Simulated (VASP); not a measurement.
# TiO2 (I4_1/amd) in VASP: notebook

TiO2 is run at these levels: PBE+U; tasks: single point.

All numbers are computed with VASP 6.6.1; they aren't measurements. Logs are shortened: lines on timing, memory, paths and dates and some standing lists are left out, and cuts for length are marked.

## Step 1: The cell of the first run

It takes space group I4_1/amd (No. 141, tetragonal). Conventional cell: a = 3.593 Å, b = 3.593 Å, c = 11.041 Å, α = 90.00°, β = 90.00°, γ = 90.00°. Ti (site symmetry -4m2) has 6 O at 1.90 to 2.15 Å within 2.5 Å. Within 2.5 Å of O (site symmetry 2mm) lie 3 Ti at 1.90 to 2.15 Å and 2 O at 2.37 Å.

## Step 2: Single point, PBE+U

INCAR

```
SYSTEM = TiO2
PREC = Accurate ; ENCUT = 600
EDIFF = 1E-6 ; ISMEAR = 0
SIGMA = 0.05 ; LREAL = .FALSE.
LASPH = .TRUE. ; NELM = 200
ALGO = Normal ; ISIF = 2
LWAVE = .FALSE. ; LCHARG = .FALSE.
LMAXMIX = 4 ; LDAU = .TRUE.
LDAUTYPE = 2 ; LDAUL = 2 -1
LDAUU = 4 0 ; LDAUJ = 0 0
LDAUPRINT = 1 ; GGA = PE
NBANDS = 33 ; GGA_COMPAT = .FALSE.
```

KPOINTS

```
regular mesh
0
G
  8 8 8
  0 0 0
```

POSCAR

```
TiO2
1.0
   -1.7963055501      1.7963055501      5.5205858472
    1.7963055501     -1.7963055501      5.5205858472
    1.7963055501      1.7963055501     -5.5205858472
Ti O
2 4
Direct
    0.0000000000      0.0000000000      0.0000000000
    0.7500000000      0.2500000000      0.5000000000
    0.1950407700      0.1950407700      0.0000000000
    0.9450407700      0.4450407700      0.5000000000
    0.5549592300      0.0549592300      0.5000000000
    0.8049592300      0.8049592300      0.0000000000
```

Potentials or basis: VASP PAW PBE potentials, release 64 (Ti_sv, O).

On the command line:

```
cat potpaw_PBE.64/Ti_sv/POTCAR potpaw_PBE.64/O/POTCAR > POTCAR
mpirun -np 1 vasp_std > vasp.out
```

OUTCAR:

```text
SYSTEM = TiO2
   PREC = Accurate
   ENCUT = 600
   EDIFF = 1E-6
   ISMEAR = 0
   LREAL = .FALSE.
   LASPH = .TRUE.
   NELM = 200
   ISIF = 2
   GGA = PE

 ion  position               nearest neighbor table
   1  0.000  0.000  0.000-   5 1.90   4 1.90   5 1.90   4 1.90   3 2.15   6 2.15
   2  0.750  0.250  0.500-   6 1.90   3 1.90   6 1.90   3 1.90   4 2.15   5 2.15
   3  0.195  0.195  0.000-   2 1.90   2 1.90   1 2.15
   4  0.945  0.445  0.500-   1 1.90   1 1.90   2 2.15
   5  0.555  0.055  0.500-   1 1.90   1 1.90   2 2.15
   6  0.805  0.805  0.000-   2 1.90   2 1.90   1 2.15

  LATTYP: Found a body centered tetragonal cell.
 ALAT       =     3.5926111002
 C/A-ratio  =     3.0733000000

  Lattice vectors:

 A1 = (  -1.7963055501,   1.7963055501,   5.5205858472)
 A2 = (   1.7963055501,  -1.7963055501,   5.5205858472)
 A3 = (   1.7963055501,   1.7963055501,  -5.5205858472)

Analysis of symmetry for initial positions (statically):
=====================================================================
 Subroutine PRICEL returns:
 Original cell was already a primitive cell.

 Routine SETGRP: Setting up the symmetry group for a
 body centered tetragonal supercell.

 Subroutine GETGRP returns: Found 16 space group operations
 (whereof  8 operations were pure point group operations)
 out of a pool of 16 trial point group operations.

The static configuration has the point symmetry D_2d.
 The point group associated with its full space group is D_4h.

Analysis of symmetry for dynamics (positions and initial velocities):
=====================================================================
 Subroutine PRICEL returns:
 Original cell was already a primitive cell.

 Routine SETGRP: Setting up the symmetry group for a
 body centered tetragonal supercell.

 Subroutine GETGRP returns: Found 16 space group operations
 (whereof  8 operations were pure point group operations)
 out of a pool of 16 trial point group operations.

The dynamic configuration has the point symmetry D_2d.
 The point group associated with its full space group is D_4h.

 Subroutine INISYM returns: Found 16 space group operations
 (whereof  8 operations are pure point group operations),
 and found     1 'primitive' translations

----------------------------------------------------------------------------------------

                                     Primitive cell

  volume of cell :      71.2534

  direct lattice vectors                    reciprocal lattice vectors
    -1.796305550  1.796305550  5.520585847     0.000000000  0.278349082  0.090570098
     1.796305550 -1.796305550  5.520585847     0.278349082  0.000000000  0.090570098
     1.796305550  1.796305550 -5.520585847     0.278349082  0.278349082  0.000000000

  length of vectors
     6.077030143  6.077030143  6.077030143     0.292713433  0.292713433  0.393645046

  position of ions in fractional coordinates (direct lattice)
     0.000000000  0.000000000  0.000000000
     0.750000000  0.250000000  0.500000000
     0.195040770  0.195040770  0.000000000
     0.945040770  0.445040770  0.500000000
     0.554959230  0.054959230  0.500000000
     0.804959230  0.804959230  0.000000000

  ion indices of the primitive-cell ions
   primitive index   ion index
                 1           1
                 2           2
                 3           3
                 4           4
                 5           5
                 6           6

----------------------------------------------------------------------------------------

 KPOINTS: regular mesh

Automatic generation of k-mesh.
 Grid dimensions read from file:
 generate k-points for:    8    8    8

 Generating k-lattice:

  Cartesian coordinates                     Fractional coordinates (reciprocal lattice)
     0.000000000  0.034793635  0.011321262     0.125000000  0.000000000  0.000000000
     0.034793635  0.000000000  0.011321262     0.000000000  0.125000000  0.000000000
     0.034793635  0.034793635  0.000000000     0.000000000  0.000000000  0.125000000

  Length of vectors
     0.036589179  0.036589179  0.049205631

  Shift w.r.t. Gamma in fractional coordinates (k-lattice)
     0.000000000  0.000000000  0.000000000

 Subroutine IBZKPT returns following result:
[... 59 lines left out ...]
   PSTRESS=    0.0 pullay stress
   NELECT =      48.0000    total number of electrons
   NUPDOWN=      -1.0000    fix difference up-down
   EMIN   =  10.00;   EMAX   =-10.00  energy-range for DOS
   EFERMI =   0.00;   METHOD = LEGACY
   ISMEAR =     0;   SIGMA  =   0.05  broadening in eV -4-tet -1-fermi 0-gaus
   EFERMI_NEDOS =   21; number of points for ismear=-14 and -15
   IALGO  =     38    algorithm
   IMIX   =      4    mixing-type and parameters
     AMIX     =   0.40;   BMIX     =  1.00
     AMIX_MAG =   1.60;   BMIX_MAG =  1.00
  volume/ion in A,a.u.               =      11.88        80.14
  Fermi-wavevector in a.u.,A,eV,Ry     =   1.435115  2.711974 28.021949  2.059555
  Thomas-Fermi vector in A             =   2.554449
   LORBIT       =      0    0 simple, 1 ext, 2 COOP (PROOUT), +10 PAW based schemes
 LDA+U is selected, type is set to LDAUTYPE =  2
   angular momentum for each species LDAUL =     2   -1
   U (eV)           for each species LDAUU =   4.0  0.0
   J (eV)           for each species LDAUJ =   0.0  0.0
   GGA     = PE    functional components
   LHFCALC =     F    Hartree Fock is set to
   AEXX    =    0.0000 exact exchange contribution
   IVDW    =     0    specifies the selected vdW correction
   LEPSILON=     F    determine dielectric tensor
   LRPA    =     F    only Hartree local field effects (RPA)
 non-spin polarized calculation
 Gauss-broadening in eV      SIGMA  =   0.05
  energy-cutoff  :      600.00
  volume of cell :       71.25
 maximum number of plane-waves:      2410
 NGX is ok and might be reduce to    50

atom =   1  type =  1  l = 2

 onsite density matrix

spin component  1

  0.1181  0.0000  0.0000 -0.0000 -0.0000
  0.0000  0.1253 -0.0000  0.0000  0.0000
  0.0000 -0.0000  0.1845  0.0000  0.0000
 -0.0000  0.0000  0.0000  0.1253 -0.0000
 -0.0000  0.0000  0.0000 -0.0000  0.2728

spin component  2

  0.1181  0.0000  0.0000 -0.0000 -0.0000
  0.0000  0.1253 -0.0000  0.0000  0.0000
  0.0000 -0.0000  0.1845  0.0000  0.0000
 -0.0000  0.0000  0.0000  0.1253 -0.0000
 -0.0000  0.0000  0.0000 -0.0000  0.2728

 occupancies and eigenvectors

  o =  0.1181  v =  1.0000  0.0000  0.0000  0.0000  0.0000  0.0000  0.0000  0.0000  0.0000  0.0000      0.0000  0.0000  0.0000  0.0000  0.0000  0.0000  0.0000  0.0000  0.0000  0.0000
  o =  0.1181  v =  0.0000  0.0000  0.0000  0.0000  0.0000  1.0000  0.0000  0.0000  0.0000  0.0000      0.0000  0.0000  0.0000  0.0000  0.0000  0.0000  0.0000  0.0000  0.0000  0.0000
  o =  0.1253  v =  0.0000  0.4996  0.0000  0.8662  0.0000  0.0000  0.0000  0.0000  0.0000  0.0000      0.0000  0.0000  0.0000  0.0000  0.0000  0.0000  0.0000  0.0000  0.0000  0.0000
  o =  0.1253  v =  0.0000  0.0000  0.0000  0.0000  0.0000  0.0000  0.4996  0.0000  0.8662  0.0000      0.0000  0.0000  0.0000  0.0000  0.0000  0.0000  0.0000  0.0000  0.0000  0.0000
  o =  0.1253  v =  0.0000  0.8662 -0.0000 -0.4996 -0.0000  0.0000  0.0000  0.0000  0.0000  0.0000      0.0000  0.0000  0.0000  0.0000  0.0000  0.0000  0.0000  0.0000  0.0000  0.0000
  o =  0.1253  v =  0.0000  0.0000  0.0000  0.0000  0.0000  0.0000  0.8662 -0.0000 -0.4996 -0.0000      0.0000  0.0000  0.0000  0.0000  0.0000  0.0000  0.0000  0.0000  0.0000  0.0000
  o =  0.1845  v =  0.0000 -0.0000  1.0000 -0.0000 -0.0000  0.0000  0.0000  0.0000  0.0000  0.0000      0.0000  0.0000  0.0000  0.0000  0.0000  0.0000  0.0000  0.0000  0.0000  0.0000
  o =  0.1845  v =  0.0000  0.0000  0.0000  0.0000  0.0000  0.0000 -0.0000  1.0000 -0.0000 -0.0000      0.0000  0.0000  0.0000  0.0000  0.0000  0.0000  0.0000  0.0000  0.0000  0.0000
  o =  0.2728  v =  0.0000  0.0000  0.0000  0.0000  0.0000  0.0000 -0.0000  0.0000 -0.0000  1.0000      0.0000  0.0000  0.0000  0.0000  0.0000  0.0000  0.0000  0.0000  0.0000  0.0000
  o =  0.2728  v =  0.0000 -0.0000  0.0000 -0.0000  1.0000  0.0000  0.0000  0.0000  0.0000  0.0000      0.0000  0.0000  0.0000  0.0000  0.0000  0.0000  0.0000  0.0000  0.0000  0.0000

atom =   2  type =  1  l = 2

 onsite density matrix

spin component  1

  0.1181 -0.0000  0.0000 -0.0000  0.0000
 -0.0000  0.1253 -0.0000  0.0000  0.0000
  0.0000 -0.0000  0.1845  0.0000 -0.0000
 -0.0000  0.0000  0.0000  0.1253 -0.0000
  0.0000  0.0000 -0.0000 -0.0000  0.2728

spin component  2

  0.1181 -0.0000  0.0000 -0.0000  0.0000
 -0.0000  0.1253 -0.0000  0.0000  0.0000
  0.0000 -0.0000  0.1845  0.0000 -0.0000
 -0.0000  0.0000  0.0000  0.1253 -0.0000
  0.0000  0.0000 -0.0000 -0.0000  0.2728

 occupancies and eigenvectors

  o =  0.1181  v =  1.0000  0.0000  0.0000  0.0000  0.0000  0.0000  0.0000  0.0000  0.0000  0.0000      0.0000  0.0000  0.0000  0.0000  0.0000  0.0000  0.0000  0.0000  0.0000  0.0000
  o =  0.1181  v =  0.0000  0.0000  0.0000  0.0000  0.0000  1.0000  0.0000  0.0000  0.0000  0.0000      0.0000  0.0000  0.0000  0.0000  0.0000  0.0000  0.0000  0.0000  0.0000  0.0000
  o =  0.1253  v =  0.0000  0.8188  0.0000  0.5740  0.0000  0.0000  0.0000  0.0000  0.0000  0.0000      0.0000  0.0000  0.0000  0.0000  0.0000  0.0000  0.0000  0.0000  0.0000  0.0000
  o =  0.1253  v =  0.0000  0.0000  0.0000  0.0000  0.0000  0.0000  0.8188  0.0000  0.5740  0.0000      0.0000  0.0000  0.0000  0.0000  0.0000  0.0000  0.0000  0.0000  0.0000  0.0000
  o =  0.1253  v =  0.0000  0.5740 -0.0000 -0.8188 -0.0000  0.0000  0.0000  0.0000  0.0000  0.0000      0.0000  0.0000  0.0000  0.0000  0.0000  0.0000  0.0000  0.0000  0.0000  0.0000
  o =  0.1253  v =  0.0000  0.0000  0.0000  0.0000  0.0000  0.0000  0.5740 -0.0000 -0.8188 -0.0000      0.0000  0.0000  0.0000  0.0000  0.0000  0.0000  0.0000  0.0000  0.0000  0.0000
  o =  0.1845  v =  0.0000 -0.0000 -1.0000  0.0000 -0.0000  0.0000  0.0000  0.0000  0.0000  0.0000      0.0000  0.0000  0.0000  0.0000  0.0000  0.0000  0.0000  0.0000  0.0000  0.0000
  o =  0.1845  v =  0.0000  0.0000  0.0000  0.0000  0.0000  0.0000 -0.0000 -1.0000  0.0000 -0.0000      0.0000  0.0000  0.0000  0.0000  0.0000  0.0000  0.0000  0.0000  0.0000  0.0000
  o =  0.2728  v =  0.0000  0.0000  0.0000  0.0000  0.0000  0.0000 -0.0000 -0.0000  0.0000  1.0000      0.0000  0.0000  0.0000  0.0000  0.0000  0.0000  0.0000  0.0000  0.0000  0.0000
  o =  0.2728  v =  0.0000 -0.0000 -0.0000  0.0000  1.0000  0.0000  0.0000  0.0000  0.0000  0.0000      0.0000  0.0000  0.0000  0.0000  0.0000  0.0000  0.0000  0.0000  0.0000  0.0000

 number of electron      48.0000000 magnetization

 Free energy of the ion-electron system (eV)
  ---------------------------------------------------
  ext. energy  EPLUGINS =         0.00000000
  ---------------------------------------------------
  free energy    TOTEN  =       -47.86263274 eV

  energy without entropy =      -47.86263274  energy(sigma->0) =      -47.86263274

 E-fermi :   3.6357     XC(G=0): -10.4963

 val. band max:        3.3504651512   @ k =  -0.2500   0.2500   0.0000
 cond. band min:       6.4194577021   @ k =   0.0000   0.0000   0.0000
 fundamental gap:      3.0689925509
 Fermi energy:         3.6356582082

 k-point     1 :       0.0000    0.0000    0.0000
  band No.  band energies     occupation
      1     -53.9721      2.00000
      2     -53.9498      2.00000
      3     -30.3180      2.00000
      4     -30.1234      2.00000
      5     -30.1234      2.00000
      6     -30.0992      2.00000
[... 853 lines left out ...]
     32       9.0612      0.00000
     33       9.8982      0.00000

 [... further k-points ...]

------------------------ aborting loop because EDIFF is reached ----------------------------------------

  FORCE on cell =-STRESS in cart. coord.  units (eV):
  Direction    XX          YY          ZZ          XY          YZ          ZX
  --------------------------------------------------------------------------------------
  -------------------------------------------------------------------------------------
  Total        7.3004807      7.3004807     -2.2439190      0.0000000     -0.0000000      0.0000000
  in kB      164.1558860    164.1558860    -50.4559264      0.0000000     -0.0000000      0.0000000
  external PRESSURE =      92.6186152 kB  Pullay stress =       0.0000000 kB

 VOLUME and BASIS-vectors are now :
 -----------------------------------------------------------------------------
  energy-cutoff  :      600.00
  volume of cell :       71.25
      direct lattice vectors                 reciprocal lattice vectors
    -1.796305550  1.796305550  5.520585847     0.000000000  0.278349082  0.090570098
     1.796305550 -1.796305550  5.520585847     0.278349082  0.000000000  0.090570098
     1.796305550  1.796305550 -5.520585847     0.278349082  0.278349082  0.000000000

 POSITION                                       TOTAL-FORCE (eV/Angst)
 -----------------------------------------------------------------------------------
      0.00000      0.00000      0.00000        -0.000000     -0.000000     -0.000000
     -0.00000      1.79631      2.76029        -0.000000     -0.000000      0.000000
      0.00000      0.00000      2.15348         0.000000      0.000000     -0.144841
      0.00000      1.79631      4.91377         0.000000      0.000000     -0.144841
      0.00000      1.79631      0.60681        -0.000000     -0.000000      0.144841
      0.00000      0.00000      8.88769        -0.000000     -0.000000      0.144841
 -----------------------------------------------------------------------------------
    total drift:                                0.000000     -0.000000      0.000000

  FREE ENERGIE OF THE ION-ELECTRON SYSTEM (eV)
  ---------------------------------------------------
  free  energy   TOTEN  =       -47.8626327442 eV

  energy  without entropy=      -47.8626327442  energy(sigma->0) =      -47.86263274
```

Wall time 5.5 min (1 thread of Oxide Virtual Turin-like, shared host); peak memory 0.39 GiB.

Results:

```yaml
Free_energy: -47.8626 eV
Pressure: 9.3 GPa
Largest_force: 0.145 eV/Å
Band_gap_on_the_k_mesh: 3.07 eV (least direct gap 3.32 eV)
```

Forces in eV/Å, atoms in the order of the input:
```
Ti   0.000  0.000  0.000
Ti   0.000  0.000  0.000
O    0.000  0.000 -0.145
O    0.000  0.000 -0.145
O    0.000  0.000  0.145
O    0.000  0.000  0.145
```

Stress tensor (GPa, compression positive):
```
16.42  0.00  0.00
 0.00 16.42  0.00
 0.00  0.00 -5.05
```

Eigenvalues of the final occupation matrices:
| site | spin | trace | eigenvalues |
| --- | --- | --- | --- |
| site 1 d | 1 | 0.83 | 0.12 0.13 0.13 0.18 0.27 |
| site 1 d | 2 | 0.83 | 0.12 0.13 0.13 0.18 0.27 |
| site 2 d | 1 | 0.83 | 0.12 0.13 0.13 0.18 0.27 |
| site 2 d | 2 | 0.83 | 0.12 0.13 0.13 0.18 0.27 |

Caveat: the cell differs from its parent crystal (atoms shifted along a free coordinate, c/a of the conventional cell at fixed volume 3.0733); the stress differs along the axes, from -5 to 16 GPa. A k mesh can miss the band edges.

## Step 3: Single point, PBE+U (11.88 Å³/atom, c/a of the conventional cell at fixed volume 2.0489)

INCAR

```
SYSTEM = TiO2
PREC = Accurate
ENCUT = 600
EDIFF = 1E-6
ISMEAR = 0
SIGMA = 0.05
LREAL = .FALSE.
LASPH = .TRUE.
NELM = 200
ALGO = Normal
ISIF = 2
LWAVE = .FALSE.
LCHARG = .FALSE.
LMAXMIX = 4
LDAU = .TRUE.
LDAUTYPE = 2
LDAUL = 2 -1
LDAUU = 4 0
LDAUJ = 0 0
LDAUPRINT = 1
GGA = PE
NBANDS = 33
GGA_COMPAT = .FALSE.
```

KPOINTS is that of step 2.

POSCAR

```
TiO2
1.0
   -2.0562453961      2.0562453961      4.2130411922
    2.0562453961     -2.0562453961      4.2130411922
    2.0562453961      2.0562453961     -4.2130411922
Ti O
2 4
Direct
    0.0000000000      0.0000000000      0.0000000000
    0.7500000000      0.2500000000      0.5000000000
    0.2052682436      0.2052682436      0.0000000000
    0.9552682436      0.4552682436      0.5000000000
    0.5447317564      0.0447317564      0.5000000000
    0.7947317564      0.7947317564      0.0000000000
```

Potentials or basis: VASP PAW PBE potentials, release 64 (Ti_sv, O).

On the command line:

```
cat potpaw_PBE.64/Ti_sv/POTCAR potpaw_PBE.64/O/POTCAR > POTCAR
mpirun -np 1 vasp_std > vasp.out
```

Run time: 3.3 min. Hardware: 1 thread of Oxide Virtual Turin-like, shared host; peak memory 0.3 GiB.

Results (log left out):

* Free energy: -45.9251 eV
* Pressure: 25.4 GPa
* Largest force: 5.589 eV/Å
* Band gap on the k mesh: 2.64 eV (least direct gap 2.66 eV)

Forces in eV/Å, atoms in the order of the input:
```
Ti   0.000  0.000  0.000
Ti   0.000  0.000  0.000
O    0.000  0.000  5.589
O    0.000  0.000  5.589
O    0.000  0.000 -5.589
O    0.000  0.000 -5.589
```

Stress tensor (GPa, compression positive):
```
-6.03  0.00  0.00
 0.00 -6.03  0.00
 0.00  0.00 88.15
```

Levels at points of the mesh, in eV from the valence-band top:
```tsv
k point	band 21	band 22	band 23	band 24	band 25	band 26	band 27	band 28
(0.00, 0.00, 0.00)	-0.73	-0.33	-0.33	-0.02	2.64	4.03	4.35	4.88
(0.50, 0.00, 0.00)	-1.40	-0.66	-0.63	-0.11	3.64	4.21	4.34	4.52
(0.50, 0.50, 0.00)	-1.42	-1.42	-0.10	-0.10	4.24	4.24	4.62	4.62
(0.50, 0.50, 0.50)	-0.76	-0.76	-0.66	-0.66	3.30	3.30	4.57	4.57
```

Eigenvalues of the final occupation matrices:
```tsv
site	spin	trace	eigenvalues
site 1 d	1	0.89	0.06 0.14 0.14 0.17 0.37
site 1 d	2	0.89	0.06 0.14 0.14 0.17 0.37
site 2 d	1	0.89	0.06 0.14 0.14 0.17 0.37
site 2 d	2	0.89	0.06 0.14 0.14 0.17 0.37
```

Caveat: the cell differs from its parent crystal (c/a of the conventional cell at fixed volume 2.0489); the stress differs along the axes, from -6 to 88 GPa; forces of over 1 eV/Å act on the atoms, so gaps and moduli don't describe the material at rest.

## Step 4: Single point, PBE+U

INCAR

```
PREC = Accurate
ENCUT = 600
EDIFF = 1E-6
ISMEAR = 0
SIGMA = 0.05
LREAL = F
LASPH = T
NELM = 200
ALGO = Normal
ISIF = 2
LWAVE = F
LCHARG = F
LMAXMIX = 4
LDAU = T
LDAUTYPE = 2
LDAUL = 2 -1
LDAUU = 4 0
LDAUJ = 0 0
LDAUPRINT = 1
GGA = PE
NBANDS = 33
GGA_COMPAT = F
```

KPOINTS

```
Automatic mesh
0
Gamma
  8 8 8
```

POSCAR

```
TiO2
1.0
   -1.9088507715      1.9088507715      4.8887928505
    1.9088507715     -1.9088507715      4.8887928505
    1.9088507715      1.9088507715     -4.8887928505
Ti O
2 4
Direct
    0.0000000000      0.0000000000      0.0000000000
    0.7500000000      0.2500000000      0.5000000000
    0.1899270331      0.1899270331      0.0000000000
    0.9399270331      0.4399270331      0.5000000000
    0.5600729669      0.0600729669      0.5000000000
    0.8100729669      0.8100729669      0.0000000000
```

On the command line:

```
cat potpaw_PBE.64/Ti_sv/POTCAR potpaw_PBE.64/O/POTCAR > POTCAR
mpirun -np 1 vasp_std > vasp.out
```

Run time: 10 min. Hardware: 1 thread of Oxide Virtual Turin-like, shared host; peak memory 0.36 GiB.

It converged, with:

```yaml
Free_energy: -47.5256 eV
Pressure: 16.5 GPa
Largest_force: 3.512 eV/Å
Band_gap_on_the_k_mesh: 2.77 eV (least direct gap 3.00 eV)
```

Forces in eV/Å, atoms in the order of the input:
```
Ti   0.000  0.000  0.000
Ti   0.000  0.000  0.000
O    0.000  0.000  3.512
O    0.000  0.000  3.512
O    0.000  0.000 -3.512
O    0.000  0.000 -3.512
```

Stress tensor (GPa, compression positive):
```
 5.55  0.00  0.00
 0.00  5.55  0.00
 0.00  0.00 38.49
```

Levels at points of the mesh, in eV from the valence-band top:
```csv
k point,band 21,band 22,band 23,band 24,band 25,band 26,band 27,band 28
"(0.00, 0.00, 0.00)",-0.50,-0.50,-0.43,-0.43,2.77,3.50,4.81,4.81
"(0.50, 0.00, 0.00)",-1.75,-0.93,-0.87,-0.41,3.54,3.89,3.99,4.05
"(0.50, 0.50, 0.00)",-1.71,-1.71,-0.63,-0.63,3.60,3.60,4.06,4.06
"(0.50, 0.50, 0.50)",-0.99,-0.99,0.00,0.00,3.12,3.12,4.33,4.33
```

Eigenvalues of the final occupation matrices:
```csv
site,spin,trace,eigenvalues
site 1 d,1,0.83,0.08 0.11 0.11 0.22 0.30
site 1 d,2,0.83,0.08 0.11 0.11 0.22 0.30
site 2 d,1,0.83,0.08 0.11 0.11 0.22 0.30
site 2 d,2,0.83,0.08 0.11 0.11 0.22 0.30
```

Caveat: the cell differs from its parent crystal (atoms shifted along a free coordinate, c/a of the conventional cell at fixed volume 2.5611); the stress differs along the axes, from 6 to 38 GPa; forces of over 1 eV/Å act on the atoms, so gaps and moduli don't describe the material at rest. A k mesh can miss the band edges.

[end of part 1 of 2]
